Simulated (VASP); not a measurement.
# GaCu5 (F-43m) in VASP: single point with PBE+D3(BJ)

Aim: the single point of GaCu5 with PBE+D3(BJ).

Program: VASP 6.6.1. These are calculated values, not measurements. Logs are shortened: lines on timing, memory, paths and dates and some standing lists are left out, and cuts for length are marked.

## 1. The cell of the first run

It takes space group F-43m (No. 216, cubic). The conventional cell has a = 6.498 Å, b = 6.498 Å, c = 6.498 Å, α = 90.00°, β = 90.00°, γ = 90.00°. Ga (site symmetry -43m) has 16 Cu at 2.69 to 2.81 Å within 3.6 Å. Within 3.0 Å of Cu (site symmetry 3m) lie 9 Cu at 2.30 to 2.69 Å and 3 Ga at 2.69 Å. Within 3.6 Å of Cu (site symmetry -43m) lie 12 Cu at 2.69 Å and 4 Ga at 2.81 Å.

## 2. Single point, PBE+D3(BJ)

Input file INCAR:

```
SYSTEM = GaCu5
PREC = Accurate
ENCUT = 600
EDIFF = 1E-6
ISMEAR = 1
SIGMA = 0.0175
LREAL = .False.
LASPH = .True.
NELM = 120
ALGO = Normal
ISIF = 2
LWAVE = .False.
LCHARG = .False.
GGA = PE
IVDW = 12
NBANDS = 43
GGA_COMPAT = .False.
```

Input file KPOINTS:

```
regular mesh
0
Gamma
  5 5 5
  0 0 0
```

Input file POSCAR:

```
GaCu5
1.0
    0.0000000000      3.2487720000      3.2487720000
    3.2487720000      0.0000000000      3.2487720000
    3.2487720000      3.2487720000      0.0000000000
Ga Cu
1 5
Direct
    0.0000000000      0.0000000000      0.0000000000
    0.6250000000      0.6250000000      0.6250000000
    0.1250000000      0.6250000000      0.6250000000
    0.6250000000      0.6250000000      0.1250000000
    0.6250000000      0.1250000000      0.6250000000
    0.2500000000      0.2500000000      0.2500000000
```

Potentials or basis: VASP PAW PBE potentials, release 64 (Ga_d, Cu).

Command:

```
cat potpaw_PBE.64/Ga_d/POTCAR potpaw_PBE.64/Cu/POTCAR > POTCAR
mpirun -np 1 vasp_std > vasp.out
```

OUTCAR:

```text
SYSTEM = GaCu5
   PREC = Accurate
   ENCUT = 600
   EDIFF = 1E-6
   ISMEAR = 1
   LREAL = .False.
   LASPH = .True.
   NELM = 120
   ISIF = 2
   GGA = PE
   IVDW = 12
 IVDW          = 12

 ion  position               nearest neighbor table
   1  0.000  0.000  0.000-   2 2.69   4 2.69   5 2.69   2 2.69   3 2.69   4 2.69   3 2.69   5 2.69
                             3 2.69   4 2.69   5 2.69   2 2.69   6 2.81   6 2.81   6 2.81   6 2.81
   2  0.625  0.625  0.625-   3 2.30   4 2.30   5 2.30   4 2.30   5 2.30   3 2.30   1 2.69   6 2.69
                             1 2.69   6 2.69   1 2.69   6 2.69
   3  0.125  0.625  0.625-   2 2.30   4 2.30   5 2.30   2 2.30   4 2.30   5 2.30   6 2.69   1 2.69
                             1 2.69   6 2.69   6 2.69   1 2.69
   4  0.625  0.625  0.125-   2 2.30   2 2.30   3 2.30   5 2.30   5 2.30   3 2.30   1 2.69   6 2.69
                             1 2.69   6 2.69   1 2.69   6 2.69
   5  0.625  0.125  0.625-   2 2.30   4 2.30   2 2.30   3 2.30   4 2.30   3 2.30   6 2.69   1 2.69
                             6 2.69   6 2.69   1 2.69   1 2.69
   6  0.250  0.250  0.250-   3 2.69   4 2.69   5 2.69   3 2.69   5 2.69   2 2.69   3 2.69   4 2.69
                             2 2.69   4 2.69   5 2.69   2 2.69   1 2.81   1 2.81   1 2.81   1 2.81

  LATTYP: Found a face centered cubic cell.
 ALAT       =     6.4975440000

  Lattice vectors:

 A1 = (   0.0000000000,   3.2487720000,   3.2487720000)
 A2 = (   3.2487720000,   0.0000000000,   3.2487720000)
 A3 = (   3.2487720000,   3.2487720000,   0.0000000000)

Analysis of symmetry for initial positions (statically):
=====================================================================
 Subroutine PRICEL returns:
 Original cell was already a primitive cell.

 Routine SETGRP: Setting up the symmetry group for a
 face centered cubic supercell.

 Subroutine GETGRP returns: Found 24 space group operations
 (whereof 24 operations were pure point group operations)
 out of a pool of 48 trial point group operations.

The static configuration has the point symmetry T_d .

Analysis of symmetry for dynamics (positions and initial velocities):
=====================================================================
 Subroutine PRICEL returns:
 Original cell was already a primitive cell.

 Routine SETGRP: Setting up the symmetry group for a
 face centered cubic supercell.

 Subroutine GETGRP returns: Found 24 space group operations
 (whereof 24 operations were pure point group operations)
 out of a pool of 48 trial point group operations.

The dynamic configuration has the point symmetry T_d .

 Subroutine INISYM returns: Found 24 space group operations
 (whereof 24 operations are pure point group operations),
 and found     1 'primitive' translations

----------------------------------------------------------------------------------------

                                     Primitive cell

  volume of cell :      68.5785

  direct lattice vectors                    reciprocal lattice vectors
     0.000000000  3.248772000  3.248772000    -0.153904306  0.153904306  0.153904306
     3.248772000  0.000000000  3.248772000     0.153904306 -0.153904306  0.153904306
     3.248772000  3.248772000  0.000000000     0.153904306  0.153904306 -0.153904306

  length of vectors
     4.594457423  4.594457423  4.594457423     0.266570077  0.266570077  0.266570077

  position of ions in fractional coordinates (direct lattice)
     0.000000000  0.000000000  0.000000000
     0.625000000  0.625000000  0.625000000
     0.125000000  0.625000000  0.625000000
     0.625000000  0.625000000  0.125000000
     0.625000000  0.125000000  0.625000000
     0.250000000  0.250000000  0.250000000

  ion indices of the primitive-cell ions
   primitive index   ion index
                 1           1
                 2           2
                 3           3
                 4           4
                 5           5
                 6           6

----------------------------------------------------------------------------------------

 KPOINTS: regular mesh

Automatic generation of k-mesh.
 Grid dimensions read from file:
 generate k-points for:    5    5    5

 Generating k-lattice:

  Cartesian coordinates                     Fractional coordinates (reciprocal lattice)
    -0.030780861  0.030780861  0.030780861     0.200000000  0.000000000  0.000000000
     0.030780861 -0.030780861  0.030780861     0.000000000  0.200000000  0.000000000
     0.030780861  0.030780861 -0.030780861     0.000000000  0.000000000  0.200000000

  Length of vectors
     0.053314015  0.053314015  0.053314015

  Shift w.r.t. Gamma in fractional coordinates (k-lattice)
     0.000000000  0.000000000  0.000000000

 Subroutine IBZKPT returns following result:
 ===========================================

 Found     10 irreducible k-points:

 Following reciprocal coordinates:
            Coordinates               Weight
  0.000000  0.000000  0.000000      1.000000
  0.200000  0.000000  0.000000      8.000000
  0.400000  0.000000  0.000000      8.000000
  0.200000  0.200000  0.000000      6.000000
  0.400000  0.200000  0.000000     24.000000
 -0.400000  0.200000  0.000000     24.000000
 -0.200000  0.200000  0.000000     12.000000
  0.400000  0.400000  0.000000      6.000000
 -0.400000  0.400000  0.000000     12.000000
 -0.400000  0.400000  0.200000     24.000000
   k-points           NKPTS =     10   k-points in BZ     NKDIM =     10   number of bands    NBANDS=     43
   number of dos      NEDOS =    301   number of ions     NIONS =      6
   total plane-waves  NPLWV =  64000
   dimension x,y,z NGX =    40 NGY =   40 NGZ =   40
   dimension x,y,z NGXF=    80 NGYF=   80 NGZF=   80
   ions per type =               1   5
   NGX,Y,Z   is equivalent  to a cutoff of  14.47, 14.47, 14.47 a.u.
   NGXF,Y,Z  is equivalent  to a cutoff of  28.95, 28.95, 28.95 a.u.
 SYSTEM =  GaCu5
   PREC   = accura    normal or accurate (medium, high low for compatibility)
   ISTART =      0    job   : 0-new  1-cont  2-samecut
   ICHARG =      2    charge: 1-file 2-atom 10-const
   ISPIN  =      1    spin polarized calculation?
   LNONCOLLINEAR =      F non collinear calculations
   LSORBIT =      F    spin-orbit coupling
   LASPH  =      T    aspherical Exc in radial PAW
   ENCUT  =  600.0 eV  44.10 Ry    6.64 a.u.   9.18  9.18  9.18*2*pi/ulx,y,z
   NELM   =    120;   NELMIN=  2; NELMDL= -5     # of ELM steps
   EDIFF  = 0.1E-05   stopping-criterion for ELM
   LREAL  =      F    real-space projection
[... 7 lines left out ...]
   TEBEG  =    0.0;   TEEND  =   0.0 temperature during run
   PSTRESS=    0.0 pullay stress
   NELECT =      68.0000    total number of electrons
   NUPDOWN=      -1.0000    fix difference up-down
   EMIN   =  10.00;   EMAX   =-10.00  energy-range for DOS
   EFERMI =   0.00;   METHOD = LEGACY
   ISMEAR =     1;   SIGMA  =   0.02  broadening in eV -4-tet -1-fermi 0-gaus
   EFERMI_NEDOS =   21; number of points for ismear=-14 and -15
   IALGO  =     38    algorithm
   IMIX   =      4    mixing-type and parameters
     AMIX     =   0.40;   BMIX     =  1.00
     AMIX_MAG =   1.60;   BMIX_MAG =  1.00
  volume/ion in A,a.u.               =      11.43        77.13
  Fermi-wavevector in a.u.,A,eV,Ry     =   1.632483  3.084945 36.259520  2.665000
  Thomas-Fermi vector in A             =   2.724446
   LORBIT       =      0    0 simple, 1 ext, 2 COOP (PROOUT), +10 PAW based schemes
   GGA     = PE    functional components
   LHFCALC =     F    Hartree Fock is set to
   AEXX    =    0.0000 exact exchange contribution
   IVDW    =    12    specifies the selected vdW correction
   LEPSILON=     F    determine dielectric tensor
   LRPA    =     F    only Hartree local field effects (RPA)
 non-spin polarized calculation
 Methfessel and Paxton  Order N= 1 SIGMA  =   0.02
  energy-cutoff  :      600.00
  volume of cell :       68.58
 maximum number of plane-waves:      2293
 NGX is ok and might be reduce to    40

 number of electron      68.0000033 magnetization

 Free energy of the ion-electron system (eV)
  ---------------------------------------------------
  ext. energy  EPLUGINS =         0.00000000
  ---------------------------------------------------
  free energy    TOTEN  =       -20.15577815 eV

  energy without entropy =      -20.15499563  energy(sigma->0) =      -20.15551731

 E-fermi :   8.5569     XC(G=0): -13.0464

 val. band max:        8.5060379740   @ k =   0.2000   0.2000   0.0000
 cond. band min:       8.5603723731   @ k =  -0.4000   0.2000   0.0000
 fundamental gap:      0.0543343991
 Fermi energy:         8.5569337373

 k-point     1 :       0.0000    0.0000    0.0000
  band No.  band energies     occupation
      1      -6.2826      2.00000
      2      -6.2826      2.00000
      3      -6.2826      2.00000
      4      -6.2800      2.00000
      5      -6.2800      2.00000
      6      -2.2381      2.00000
[... 35 lines left out ...]
     42      14.1302      0.00000
     43      16.2282      0.00000

 k-point     2 :       0.2000    0.0000    0.0000
  band No.  band energies     occupation
      1      -6.2838      2.00000
      2      -6.2835      2.00000
      3      -6.2835      2.00000
      4      -6.2781      2.00000
      5      -6.2781      2.00000
      6      -1.8027      2.00000
[... 35 lines left out ...]
     42      15.7372      0.00000
     43      18.0290      0.00000

 k-point     3 :       0.4000    0.0000    0.0000
  band No.  band energies     occupation
      1      -6.2864      2.00000
      2      -6.2860      2.00000
      3      -6.2860      2.00000
      4      -6.2740      2.00000
      5      -6.2740      2.00000
      6      -0.5823      2.00000
[... 275 lines left out ...]
      6       0.7133      2.00000
[... 35 lines left out ...]
     42      18.8363      0.00000
     43      19.9180      0.00000

 k-point    10 :      -0.4000    0.4000    0.2000
  band No.  band energies     occupation
      1      -6.2906      2.00000
      2      -6.2842      2.00000
      3      -6.2815      2.00000
      4      -6.2776      2.00000
      5      -6.2724      2.00000
      6       0.3443      2.00000
[... 35 lines left out ...]
     42      18.0302      0.00000
     43      19.5111      0.00000

------------------------ aborting loop because EDIFF is reached ----------------------------------------

 Edisp (eV)   -3.51697

 E8    (eV) :    -1.5319

  FORCE on cell =-STRESS in cart. coord.  units (eV):
  Direction    XX          YY          ZZ          XY          YZ          ZX
  --------------------------------------------------------------------------------------
  -------------------------------------------------------------------------------------
  Total       7.19241     7.19241     7.19241     0.00000     0.00000     0.00000
  in kB     168.03400   168.03400   168.03400     0.00000     0.00000     0.00000
  external pressure =      168.03 kB  Pullay stress =        0.00 kB

 VOLUME and BASIS-vectors are now :
 -----------------------------------------------------------------------------
  energy-cutoff  :      600.00
  volume of cell :       68.58
      direct lattice vectors                 reciprocal lattice vectors
     0.000000000  3.248772000  3.248772000    -0.153904306  0.153904306  0.153904306
     3.248772000  0.000000000  3.248772000     0.153904306 -0.153904306  0.153904306
     3.248772000  3.248772000  0.000000000     0.153904306  0.153904306 -0.153904306

 POSITION                                       TOTAL-FORCE (eV/Angst)
 -----------------------------------------------------------------------------------
      0.00000      0.00000      0.00000        -0.000000     -0.000000     -0.000000
      4.06097      4.06097      4.06097        -0.043630     -0.043630     -0.043630
      4.06097      2.43658      2.43658        -0.043630      0.043630      0.043630
      2.43658      2.43658      4.06097         0.043630      0.043630     -0.043630
      2.43658      4.06097      2.43658         0.043630     -0.043630      0.043630
      1.62439      1.62439      1.62439        -0.000000     -0.000000     -0.000000
 -----------------------------------------------------------------------------------
    total drift:                                0.000000      0.000000      0.000000

  FREE ENERGIE OF THE ION-ELECTRON SYSTEM (eV)
  ---------------------------------------------------
  free  energy   TOTEN  =       -23.6727462493 eV

  energy  without entropy=      -23.6719637268  energy(sigma->0) =      -23.67248541
```

Run time: 80 s. Hardware: 1 thread of Intel Xeon 8481C, shared host; peak memory 0.25 GiB.

Results:

| Item | Value |
| --- | --- |
| Free energy | -23.6727 eV |
| Pressure | 16.8 GPa |
| Band gap on the k mesh | zero (bands 34 and 35 overlap by 1.01 eV) |
| Dispersion energy per atom | -0.586 eV |

Levels at points of the mesh, in eV from the Fermi level:
```csv
k point,band 30,band 31,band 32,band 33,band 34,band 35,band 36,band 37
"(0.00, 0.00, 0.00)",-1.26,-1.26,-0.63,0.57,0.57,0.57,2.32,3.67
```

Caveat: three body term missing; the cell stands under pressure.

The gap in the log of VASP goes by the Fermi energy; the results here count the filled bands.